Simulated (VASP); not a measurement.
# K (P-1) in VASP: a series of runs, part 2 of 2

VASP 6.6.1. Earlier steps stand in the parts before.

**3. Single point, PBEsol**

Contents of INCAR:

```
ALGO     = Normal         # electronic algorithm
EDIFF    = 1E-6           # SCF threshold, eV
ENCUT    = 520            # plane-wave cutoff, eV
GGA      = PS             # functional
ISIF     = 2              # what is computed and relaxed
ISMEAR   = 0              # smearing method
LASPH    = True           # aspherical terms in the spheres
LCHARG   = True           # write CHGCAR
LELF     = True           # ELF
LREAL    = False          # projectors in reciprocal space
LVHAR    = True         
LWAVE    = False          # write WAVECAR
NBANDS   = 10             # bands
NELM     = 100            # most SCF steps
PREC     = Accurate       # precision mode
SIGMA    = 0.05           # smearing width, eV
```

Contents of KPOINTS:

```
k-points
0
Gamma
  2 2 5
```

Contents of POSCAR:

```
K
1.0
   10.2879550000      0.0361590000     -0.0363070000
    0.0361590000      9.8271930000     -0.0701010000
   -0.0155770000     -0.0300770000      4.3461710000
K
1
Direct
    0.0034990000      0.0002900000      0.0018150000
```

Potentials or basis: VASP PAW PBE potentials, release 64 (K_sv).

On the command line:

```sh
> cat potpaw_PBE.64/K_sv/POTCAR > POTCAR
> mpirun -np 1 vasp_std > vasp.out
```

OUTCAR:

```text
EDIFF = 1E-6
   ENCUT = 520
   GGA = PS
   ISIF = 2
   ISMEAR = 0
   LASPH = True
   LREAL = False
   NELM = 100
   PREC = Accurate

 ion  position               nearest neighbor table
   1  0.003  0.000  0.002-

  LATTYP: Found a triclinic cell.
 ALAT       =    11.1970206887
 B/A-ratio  =     2.0307625956
 C/A-ratio  =     0.3881660225
 COS(alpha) =     0.0003791649
 COS(beta)  =     0.3947238203
 COS(gamma) =     0.8287277815

  Lattice vectors:

 A1 = (  10.3035320000,   0.0662360000,  -4.3824780000)
 A2 = (  20.5397510000,  -9.7548750000,  -0.0025130000)
 A3 = (   0.0155770000,   0.0300770000,  -4.3461710000)

Analysis of symmetry for initial positions (statically):
=====================================================================
 Subroutine PRICEL returns:
 Original cell was already a primitive cell.

 Routine SETGRP: Setting up the symmetry group for a
 triclinic supercell.

 Subroutine GETGRP returns: Found  2 space group operations
 (whereof  1 operations were pure point group operations)
 out of a pool of  2 trial point group operations.

The static configuration has the point symmetry C_1 .
 The point group associated with its full space group is S_2 .

Analysis of symmetry for dynamics (positions and initial velocities):
=====================================================================
 Subroutine PRICEL returns:
 Original cell was already a primitive cell.

 Routine SETGRP: Setting up the symmetry group for a
 triclinic supercell.

 Subroutine GETGRP returns: Found  2 space group operations
 (whereof  1 operations were pure point group operations)
 out of a pool of  2 trial point group operations.

The dynamic configuration has the point symmetry C_1 .
 The point group associated with its full space group is S_2 .

 Subroutine INISYM returns: Found  2 space group operations
 (whereof  1 operations are pure point group operations),
 and found     1 'primitive' translations

----------------------------------------------------------------------------------------

                                     Primitive cell

  volume of cell :     439.3725

  direct lattice vectors                    reciprocal lattice vectors
    10.287955000  0.036159000 -0.036307000     0.097203516 -0.000355191  0.000345927
     0.036159000  9.827193000 -0.070101000    -0.000355191  0.101764779  0.000702974
    -0.015577000 -0.030077000  4.346171000     0.000806289  0.001638435  0.230101816

  length of vectors
    10.288082608  9.827509546  4.346302984     0.097204781  0.101767827  0.230109062

  position of ions in fractional coordinates (direct lattice)
     0.003499000  0.000290000  0.001815000

  ion indices of the primitive-cell ions
   primitive index   ion index
                 1           1

----------------------------------------------------------------------------------------

 KPOINTS: k-points

Automatic generation of k-mesh.
 Grid dimensions read from file:
 generate k-points for:    2    2    5

 Generating k-lattice:

  Cartesian coordinates                     Fractional coordinates (reciprocal lattice)
     0.048601758 -0.000177596  0.000172963     0.500000000  0.000000000  0.000000000
    -0.000177596  0.050882389  0.000351487    -0.000000000  0.500000000 -0.000000000
     0.000161258  0.000327687  0.046020363     0.000000000  0.000000000  0.200000000

  Length of vectors
     0.048602390  0.050883913  0.046021812

  Shift w.r.t. Gamma in fractional coordinates (k-lattice)
     0.000000000  0.000000000  0.000000000

 Subroutine IBZKPT returns following result:
 ===========================================

 Found     12 irreducible k-points:

 Following reciprocal coordinates:
            Coordinates               Weight
  0.000000  0.000000  0.000000      1.000000
  0.500000 -0.000000 -0.000000      1.000000
 -0.000000  0.500000 -0.000000      1.000000
  0.500000  0.500000 -0.000000      1.000000
  0.000000 -0.000000  0.200000      2.000000
  0.500000  0.000000  0.200000      2.000000
  0.000000  0.500000  0.200000      2.000000
  0.500000  0.500000  0.200000      2.000000
  0.000000  0.000000  0.400000      2.000000
  0.500000 -0.000000  0.400000      2.000000
  0.000000  0.500000  0.400000      2.000000
  0.500000  0.500000  0.400000      2.000000
   k-points           NKPTS =     12   k-points in BZ     NKDIM =     12   number of bands    NBANDS=     10
   number of dos      NEDOS =    301   number of ions     NIONS =      1
   total plane-waves  NPLWV = 204800
   dimension x,y,z NGX =    80 NGY =   80 NGZ =   32
   dimension x,y,z NGXF=   160 NGYF=  160 NGZF=   64
   ions per type =               1
   NGX,Y,Z   is equivalent  to a cutoff of  12.93, 13.53, 12.24 a.u.
   NGXF,Y,Z  is equivalent  to a cutoff of  25.85, 27.07, 24.48 a.u.
 SYSTEM =  unknown system
   PREC   = accura    normal or accurate (medium, high low for compatibility)
   ISTART =      0    job   : 0-new  1-cont  2-samecut
   ICHARG =      2    charge: 1-file 2-atom 10-const
   ISPIN  =      1    spin polarized calculation?
   LNONCOLLINEAR =      F non collinear calculations
   LSORBIT =      F    spin-orbit coupling
   LASPH  =      T    aspherical Exc in radial PAW
   ENCUT  =  520.0 eV  38.22 Ry    6.18 a.u.  19.13 18.27  8.08*2*pi/ulx,y,z
   NELM   =    100;   NELMIN=  2; NELMDL= -5     # of ELM steps
   EDIFF  = 0.1E-05   stopping-criterion for ELM
   LREAL  =      F    real-space projection
[... 7 lines left out ...]
   TEBEG  =    0.0;   TEEND  =   0.0 temperature during run
   PSTRESS=    0.0 pullay stress
   NELECT =       9.0000    total number of electrons
   NUPDOWN=      -1.0000    fix difference up-down
   EMIN   =  10.00;   EMAX   =-10.00  energy-range for DOS
   EFERMI =   0.00;   METHOD = LEGACY
   ISMEAR =     0;   SIGMA  =   0.05  broadening in eV -4-tet -1-fermi 0-gaus
   EFERMI_NEDOS =   21; number of points for ismear=-14 and -15
   IALGO  =     38    algorithm
   IMIX   =      4    mixing-type and parameters
     AMIX     =   0.40;   BMIX     =  1.00
     AMIX_MAG =   1.60;   BMIX_MAG =  1.00
  volume/ion in A,a.u.               =     439.37      2965.03
  Fermi-wavevector in a.u.,A,eV,Ry     =   0.447931  0.846467  2.729906  0.200642
  Thomas-Fermi vector in A             =   1.427117
   LORBIT       =      0    0 simple, 1 ext, 2 COOP (PROOUT), +10 PAW based schemes
   GGA     = PS    functional components
   LHFCALC =     F    Hartree Fock is set to
   AEXX    =    0.0000 exact exchange contribution
   IVDW    =     0    specifies the selected vdW correction
   LEPSILON=     F    determine dielectric tensor
   LRPA    =     F    only Hartree local field effects (RPA)
 non-spin polarized calculation
 Gauss-broadening in eV      SIGMA  =   0.05
  energy-cutoff  :      520.00
  volume of cell :      439.37
 maximum number of plane-waves:     11861
 NGX is ok and might be reduce to    80
   NGX = 39   NGY = 37   NGZ = 17

 number of electron       9.0000001 magnetization

 Free energy of the ion-electron system (eV)
  ---------------------------------------------------
  ext. energy  EPLUGINS =         0.00000000
  ---------------------------------------------------
  free energy    TOTEN  =        -0.57081920 eV

  energy without entropy =       -0.56367730  energy(sigma->0) =       -0.56724825

 E-fermi :  -2.1629     XC(G=0):  -2.0305

 val. band max:       -2.1858121613   @ k =   0.0000   0.5000   0.2000
 cond. band min:      -2.1569692819   @ k =   0.5000   0.5000   0.2000
 fundamental gap:      0.0288428794
 Fermi energy:        -2.1629073024

 k-point     1 :       0.0000    0.0000    0.0000
  band No.  band energies     occupation
      1     -34.4793      2.00000
      2     -18.0293      2.00000
      3     -18.0290      2.00000
      4     -17.9507      2.00000
      5      -2.6069      2.00000
      6      -0.6157      0.00000
      7      -0.5536      0.00000
      8      -0.0663      0.00000
      9       0.1656      0.00000
     10       0.7638      0.00000
[... 131 lines left out ...]
 k-point    12 :       0.5000    0.5000    0.4000
  band No.  band energies     occupation
      1     -34.4760      2.00000
      2     -18.0224      2.00000
      3     -18.0221      2.00000
      4     -18.0194      2.00000
      5      -1.1095      0.00000
      6       0.0408      0.00000
      7       0.0726      0.00000
      8       0.4012      0.00000
      9       1.2389      0.00000
     10       1.3476      0.00000

------------------------ aborting loop because EDIFF is reached ----------------------------------------

  FORCE on cell =-STRESS in cart. coord.  units (eV):
  Direction    XX          YY          ZZ          XY          YZ          ZX
  --------------------------------------------------------------------------------------
  -------------------------------------------------------------------------------------
  Total       -0.0182720     -0.0312587     -0.1454149     -0.0001566      0.0009707      0.0005251
  in kB       -0.0666291     -0.1139851     -0.5302574     -0.0005711      0.0035397      0.0019146
  external PRESSURE =      -0.2369572 kB  Pullay stress =       0.0000000 kB

 VOLUME and BASIS-vectors are now :
 -----------------------------------------------------------------------------
  energy-cutoff  :      520.00
  volume of cell :      439.37
      direct lattice vectors                 reciprocal lattice vectors
    10.287955000  0.036159000 -0.036307000     0.097203516 -0.000355191  0.000345927
     0.036159000  9.827193000 -0.070101000    -0.000355191  0.101764779  0.000702974
    -0.015577000 -0.030077000  4.346171000     0.000806289  0.001638435  0.230101816

 POSITION                                       TOTAL-FORCE (eV/Angst)
 -----------------------------------------------------------------------------------
      0.03598      0.00292      0.00774        -0.000000      0.000000      0.000000
 -----------------------------------------------------------------------------------
    total drift:                               -0.000002      0.000000     -0.000000

  FREE ENERGIE OF THE ION-ELECTRON SYSTEM (eV)
  ---------------------------------------------------
  free  energy   TOTEN  =        -0.5708191975 eV

  energy  without entropy=       -0.5636772964  energy(sigma->0) =       -0.56724825
```

Run time: 2.6 min. Hardware: 1 thread of AMD EPYC 7R13, shared host; peak memory 0.44 GiB.

What came out:

* Free energy: -0.5708 eV
* Pressure: 0.0 GPa

Levels at points of the mesh, in eV from the Fermi level:
```tsv
k point	band 3	band 4	band 5	band 6	band 7	band 8
(0.00, 0.00, 0.00)	-15.87	-15.79	-0.44	1.55	1.61	2.10
(0.50, 0.00, 0.00)	-15.87	-15.79	-0.42	1.20	1.65	2.29
(0.00, 0.50, 0.00)	-15.87	-15.79	-0.40	1.18	1.61	2.31
(0.50, 0.50, 0.00)	-15.87	-15.79	-0.38	1.24	1.29	2.19
```

Caveat: the PAW data sets were made with another functional, which shifts forces and pressure a little.
